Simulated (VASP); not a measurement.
# OsC2 (P6/mmm) in VASP: single point with PBE+D3(BJ)

Aim: the single point of OsC2 with PBE+D3(BJ).

All numbers are computed with VASP 6.6.1; they aren't measurements. Logs are shortened: lines on timing, memory, paths and dates and some standing lists are left out, and cuts for length are marked.

## Step 1: The cell of the first run

Symmetry: P6/mmm, No. 191, hexagonal system. Conventional cell: a = 2.508 Å, b = 2.508 Å, c = 7.043 Å, α = 90.00°, β = 90.00°, γ = 120.00°. Os (site symmetry 6/mmm) has 6 Os at 2.51 Å within 3.3 Å. C (site symmetry -6m2) has 3 C at 1.45 Å within 1.9 Å.

## Step 2: Single point, PBE+D3(BJ), collinear spin

The input, INCAR:

```
PREC     = Accurate       # precision mode
ENCUT    = 600            # plane-wave cutoff, eV
EDIFF    = 1E-6           # SCF threshold, eV
ISMEAR   = 0              # smearing method
SIGMA    = 0.1            # smearing width, eV
LREAL    = False          # projectors in reciprocal space
LASPH    = True           # aspherical terms in the spheres
NELM     = 200            # most SCF steps
ALGO     = Normal         # electronic algorithm
ISIF     = 2              # what is computed and relaxed
LWAVE    = False          # write WAVECAR
LCHARG   = True           # write CHGCAR
ISPIN    = 2              # spin polarisation
MAGMOM   = 1 0 0          # initial moments
LORBIT   = 11             # projections on sites
LMAXMIX  = 4              # l up to which the mixer works
GGA      = PE             # functional
IVDW     = 12             # dispersion correction
LELF     = True           # ELF
LVHAR    = True         
NBANDS   = 19             # bands
GGA_COMPAT= False
```

The input, KPOINTS:

```
Automatic mesh
0
Gamma
  6 6 4
```

The input, POSCAR:

```
OsC2
1.0
    2.5080282828      0.0000000000      0.0000000000
   -1.2540141414      2.1720162063      0.0000000000
    0.0000000000      0.0000000000      7.0432886902
Os C
1 2
Direct
    0.0000000000      0.0000000000      0.5000000000
    0.3333333333      0.6666666667      0.0000000000
    0.6666666667      0.3333333333      0.0000000000
```

Potentials or basis: VASP PAW PBE potentials, release 64 (Os, C).

Run with:

```
$ cat potpaw_PBE.64/Os/POTCAR potpaw_PBE.64/C/POTCAR > POTCAR
$ mpirun -np 1 vasp_std > vasp.out
```

OUTCAR:

```text
PREC = Accurate
   ENCUT = 600
   EDIFF = 1E-6
   ISMEAR = 0
   LREAL = False
   LASPH = True
   NELM = 200
   ISIF = 2
   ISPIN = 2
   LORBIT = 11
   GGA = PE
   IVDW = 12
 IVDW          = 12

 ion  position               nearest neighbor table
   1  0.000  0.000  0.500-
   2  0.333  0.667  0.000-   3 1.45   3 1.45   3 1.45
   3  0.667  0.333  0.000-   2 1.45   2 1.45   2 1.45

  LATTYP: Found a hexagonal cell.
 ALAT       =     2.5080282828
 C/A-ratio  =     2.8082971546

  Lattice vectors:

 A1 = (   2.5080282828,   0.0000000000,   0.0000000000)
 A2 = (  -1.2540141414,   2.1720162063,   0.0000000000)
 A3 = (   0.0000000000,   0.0000000000,   7.0432886902)

Analysis of symmetry for initial positions (statically):
=====================================================================
 Subroutine PRICEL returns:
 Original cell was already a primitive cell.

 Routine SETGRP: Setting up the symmetry group for a
 hexagonal supercell.

 Subroutine GETGRP returns: Found 24 space group operations
 (whereof 24 operations were pure point group operations)
 out of a pool of 24 trial point group operations.

The static configuration has the point symmetry D_6h.

Analysis of symmetry for dynamics (positions and initial velocities):
=====================================================================
 Subroutine PRICEL returns:
 Original cell was already a primitive cell.

 Routine SETGRP: Setting up the symmetry group for a
 hexagonal supercell.

 Subroutine GETGRP returns: Found 24 space group operations
 (whereof 24 operations were pure point group operations)
 out of a pool of 24 trial point group operations.

The dynamic configuration has the point symmetry D_6h.

Analysis of structural, dynamic, and magnetic symmetry:
=====================================================================
 Subroutine PRICEL returns:
 Original cell was already a primitive cell.

 Routine SETGRP: Setting up the symmetry group for a
 hexagonal supercell.

 Subroutine GETGRP returns: Found 24 space group operations
 (whereof 24 operations were pure point group operations)
 out of a pool of 24 trial point group operations.

The overall configuration has the point symmetry D_6h.

 Subroutine INISYM returns: Found 24 space group operations
 (whereof 24 operations are pure point group operations),
[... 117 lines left out ...]
  Thomas-Fermi vector in A             =   2.358212
   LORBIT       =     11    0 simple, 1 ext, 2 COOP (PROOUT), +10 PAW based schemes
   GGA     = PE    functional components
   LHFCALC =     F    Hartree Fock is set to
   AEXX    =    0.0000 exact exchange contribution
   IVDW    =    12    specifies the selected vdW correction
   LEPSILON=     F    determine dielectric tensor
   LRPA    =     F    only Hartree local field effects (RPA)
 spin polarized calculation
 Gauss-broadening in eV      SIGMA  =   0.10
  energy-cutoff  :      600.00
  volume of cell :       38.37
 maximum number of plane-waves:      1302
 NGX is ok and might be reduce to    20

 number of electron      16.0000001 magnetization       0.8741078

 Free energy of the ion-electron system (eV)
  ---------------------------------------------------
  ext. energy  EPLUGINS =         0.00000000
  ---------------------------------------------------
  free energy    TOTEN  =       -26.98186404 eV

  energy without entropy =      -26.96328813  energy(sigma->0) =      -26.97257608

 E-fermi :   4.3573     XC(G=0): -10.9542

 val. band max:        4.3479752716   @ k =   0.3333   0.0000   0.5000
 cond. band min:       4.3640929963   @ k =   0.3333   0.1667   0.0000
 fundamental gap:      0.0161177247
 Fermi energy:         4.3572795465

 spin component 1

 k-point     1 :       0.0000    0.0000    0.0000
  band No.  band energies     occupation
      1     -14.7661      1.00000
      2      -3.8460      1.00000
      3      -3.0426      1.00000
      4       1.0707      1.00000
      5       1.2689      1.00000
      6       1.2689      1.00000
[... 438 lines left out ...]
      5       1.6979      1.00000
      6       2.0011      1.00000
[... 11 lines left out ...]
     18      20.2780      0.00000
     19      20.2780      0.00000
 Fermi energy:         4.3572795465

 spin component 2

 k-point     1 :       0.0000    0.0000    0.0000
  band No.  band energies     occupation
      1     -14.7423      1.00000
      2      -3.5729      1.00000
      3      -2.9779      1.00000
      4       1.2815      1.00000
      5       1.2815      1.00000
      6       1.9421      1.00000
[... 439 lines left out ...]
      6       2.2718      1.00000
[... 11 lines left out ...]
     18      20.3810      0.00000
     19      20.3810      0.00000

------------------------ aborting loop because EDIFF is reached ----------------------------------------

 Edisp (eV)   -0.76620

 E8    (eV) :    -0.3021

  FORCE on cell =-STRESS in cart. coord.  units (eV):
  Direction    XX          YY          ZZ          XY          YZ          ZX
  --------------------------------------------------------------------------------------
  -------------------------------------------------------------------------------------
  Total       0.40608     0.40608     0.50391     0.00000    -0.00000     0.00000
  in kB      16.95700    16.95700    21.04211     0.00000    -0.00000     0.00000
  external pressure =       18.32 kB  Pullay stress =        0.00 kB

 VOLUME and BASIS-vectors are now :
 -----------------------------------------------------------------------------
  energy-cutoff  :      600.00
  volume of cell :       38.37
      direct lattice vectors                 reciprocal lattice vectors
     2.508028283  0.000000000  0.000000000     0.398719587  0.230200861  0.000000000
    -1.254014141  2.172016206  0.000000000     0.000000000  0.460401721  0.000000000
     0.000000000  0.000000000  7.043288690     0.000000000  0.000000000  0.141979130

 POSITION                                       TOTAL-FORCE (eV/Angst)
 -----------------------------------------------------------------------------------
      0.00000      0.00000      3.52164        -0.000000      0.000000      0.000000
     -0.00000      1.44801      0.00000         0.000000      0.000000      0.000000
      1.25401      0.72401      0.00000        -0.000000      0.000000     -0.000000
 -----------------------------------------------------------------------------------
    total drift:                                0.000000     -0.000000     -0.000000

  FREE ENERGIE OF THE ION-ELECTRON SYSTEM (eV)
  ---------------------------------------------------
  free  energy   TOTEN  =       -27.7480683460 eV

  energy  without entropy=      -27.7294924367  energy(sigma->0) =      -27.73878039

 total charge

# of ion       s       p       d       tot
------------------------------------------
    1        0.782   0.690   5.950   7.422
    2        0.852   1.728   0.000   2.580
    3        0.852   1.728   0.000   2.580
--------------------------------------------------
tot          2.486   4.145   5.950  12.581

 magnetization (x)

# of ion       s       p       d       tot
------------------------------------------
    1        0.068   0.055   0.642   0.764
    2        0.000   0.010   0.000   0.010
    3        0.000   0.010   0.000   0.010
--------------------------------------------------
tot          0.069   0.075   0.642   0.785
```

OSZICAR:

```text
N       E                     dE             d eps       ncg     rms          rms(c)
DAV:   1     0.791175230849E+02    0.79118E+02   -0.76290E+03  1596   0.837E+02
DAV:   2    -0.239588351047E+02   -0.10308E+03   -0.87490E+02  1749   0.216E+02
[... 13 lines left out ...]
DAV:  16    -0.269820129236E+02   -0.25789E-03   -0.26011E-04  1948   0.108E-01    0.852E-02
DAV:  17    -0.269818983739E+02    0.11455E-03   -0.62548E-05  1817   0.435E-02    0.470E-02
DAV:  18    -0.269818961447E+02    0.22292E-05   -0.24118E-05  1862   0.266E-02    0.365E-02
DAV:  19    -0.269818725992E+02    0.23545E-04   -0.11416E-05  1999   0.144E-02    0.204E-02
DAV:  20    -0.269818634711E+02    0.91281E-05   -0.27873E-06  1914   0.982E-03    0.714E-03
DAV:  21    -0.269818640388E+02   -0.56773E-06   -0.95264E-07  1302   0.645E-03
   1 F= -.27748068E+02 E0= -.27738780E+02  d E =-.185759E-01  mag=     0.8765
```

stdout:

```text
POSCAR found type information on POSCAR OsC
 POSCAR found :  2 types and       3 ions
 scaLAPACK will be used
 LDA part: xc-table for (Slater+PW92), standard interpolation
 POSCAR, INCAR and KPOINTS ok, starting setup
 FFT: planning ... GRIDC
 FFT: planning ... GRID_SOFT
 FFT: planning ... GRID
 WAVECAR not read
 entering main loop
```

It took 46 s on 1 thread of Intel Xeon 8481C, shared host; peak memory 0.2 GiB.

Results:

```
Free energy                                           : -27.7481 eV
Pressure                                              : 1.8 GPa
Net moment                                            : 0.87 μB per cell
Site moments                                          : Os +0.76; C +0.01 μB
Valence electrons inside the program's atomic spheres : Os 7.42; C 2.58
Dispersion energy per atom                            : -0.255 eV
```

Stress tensor (GPa, compression positive):
```
1.70 0.00 0.00
0.00 1.70 0.00
0.00 0.00 2.10
```

Caveat: the k points lie up to 0.48 Å⁻¹ apart; spin-orbit coupling is left out, which moves the levels of the heavy elements.
